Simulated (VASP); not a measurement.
# Si10GeO24 (a cell with a defect): single point with LDA

Si10GeO24 (a cell with a defect):

```xyz
35
Lattice="-2.4562 4.2543 5.4039 4.9124 0.0000 5.4039 4.9124 8.5085 0.0000" Properties=species:S:1:pos:R:3 pbc="T T T"
Si    7.3122    8.5631    3.6739
Si    4.8015    4.2785    3.6933
Si    6.2071    6.1783    7.2187
Si    3.7787    6.3896    0.0014
Si   -0.4571    4.1453    3.3327
Si    1.3930    6.3052    7.2051
Si    3.8319    6.5930    5.4160
Si    2.3502    8.4341    3.4901
Si    3.7996   10.5729    7.2957
Si    1.3030    2.4391    5.4541
Ge    6.1860    2.0934    5.5302
O     6.5416    9.6548    4.5339
O     0.8777    4.9799    7.9486
O     0.5195    6.6936    5.9128
O     0.6009    1.4931    1.5491
O     3.4380    3.1017    8.0720
O     0.3804    3.3869    4.4992
O     3.8698    5.4614    4.2689
O     3.3746    9.1974    8.0296
O     2.7388   10.8810    6.1280
O     2.7328    5.8910    1.1377
O     6.2912    7.1549    8.4998
O     3.3275    7.9427    4.7223
O     3.6830    5.3904    9.4588
O     0.6416    4.7939    2.3054
O     5.3009    6.8317    6.0400
O     2.9046    6.1557    6.6584
O     3.8561    3.2439    2.9011
O     5.6390    3.6406    4.8920
O     6.3148    9.5130    9.6675
O     3.0463    8.8135    2.1342
O     2.5005    3.3680    5.9333
O     5.2463   10.3885    6.6402
O     6.2957    7.5021    2.9898
O     8.2491    7.7489    4.6957
```

| Quantity | Value |
| --- | --- |
| Program | VASP 6.6.1 |
| Task | single point |
| Functional | LDA |
| Potentials or basis | VASP PAW LDA potentials, release 64 (Si, Ge_d, O) |
| Cutoff | 520 eV |
| k mesh | 2 × 2 × 2 |
| Occupations | fermi-dirac, width 0.02 eV |
| Spin | no spin polarisation |

```yaml
Largest_force: 0.273 eV/Å
```

Forces on the atoms (eV/Å):
```
Si  -0.009 -0.001  0.005
Si  -0.026  0.009 -0.010
Si   0.024 -0.024 -0.015
Si   0.019  0.026  0.006
Si   0.050  0.018  0.006
Si   0.031 -0.039  0.035
Si   0.010  0.004  0.000
Si  -0.061  0.010  0.120
Si  -0.004 -0.009 -0.004
Si  -0.059 -0.086 -0.016
Ge   0.019  0.064 -0.101
O   -0.009  0.026  0.009
O    0.002  0.002 -0.008
O    0.026  0.032 -0.036
O   -0.095 -0.100  0.236
O   -0.099 -0.096 -0.067
O   -0.001  0.003 -0.003
O   -0.010  0.006 -0.010
O    0.000 -0.012  0.004
O    0.001 -0.001 -0.007
O    0.003 -0.010  0.007
O   -0.012  0.011  0.030
O   -0.016  0.037 -0.011
O   -0.020 -0.012 -0.069
O   -0.004 -0.032  0.005
O    0.015  0.014 -0.006
O    0.015  0.000  0.013
O   -0.017  0.005 -0.004
O    0.007  0.047  0.009
O   -0.003 -0.021 -0.015
O    0.080  0.036 -0.167
O    0.129  0.096  0.060
O    0.029  0.001 -0.008
O   -0.012 -0.007  0.013
O   -0.005  0.003  0.000
```

Levels at points of the mesh, in eV from the Fermi level:
```tsv
k point	band 96	band 97	band 98	band 99	band 100	band 101	band 102	band 103	band 104	band 105
(0.00, 0.00, 0.00)	-0.55	-0.50	-0.22	-0.02	0.00	0.31	4.13	5.82	6.83	7.08
(0.50, 0.00, 0.00)	-0.50	-0.47	-0.23	-0.11	-0.04	0.31	4.97	5.88	6.20	6.99
(0.00, 0.50, 0.00)	-0.49	-0.45	-0.27	-0.20	-0.04	0.04	5.06	5.58	6.24	7.02
(0.50, 0.50, 0.00)	-0.50	-0.42	-0.26	-0.18	-0.05	-0.02	5.26	6.23	6.51	6.71
(0.00, 0.00, 0.50)	-0.56	-0.46	-0.23	-0.06	-0.03	0.30	4.63	5.23	6.55	7.18
(0.50, 0.00, 0.50)	-0.51	-0.49	-0.23	-0.11	-0.01	0.30	5.05	5.84	6.30	6.76
(0.00, 0.50, 0.50)	-0.48	-0.46	-0.28	-0.19	-0.06	0.01	5.08	5.90	6.25	6.51
(0.50, 0.50, 0.50)	-0.50	-0.44	-0.26	-0.16	-0.05	-0.01	5.21	6.05	6.53	6.86
```

Wall time 52 min on 1 thread of Intel Xeon 8259CL (shared host), peak memory 0.57 GiB.

Caveat: the k points lie up to 0.47 Å⁻¹ apart; the cell carries a net charge on a neutralising background, which shifts energy and pressure; the cell is charged against a uniform background, so pressure and absolute levels hang on convention.
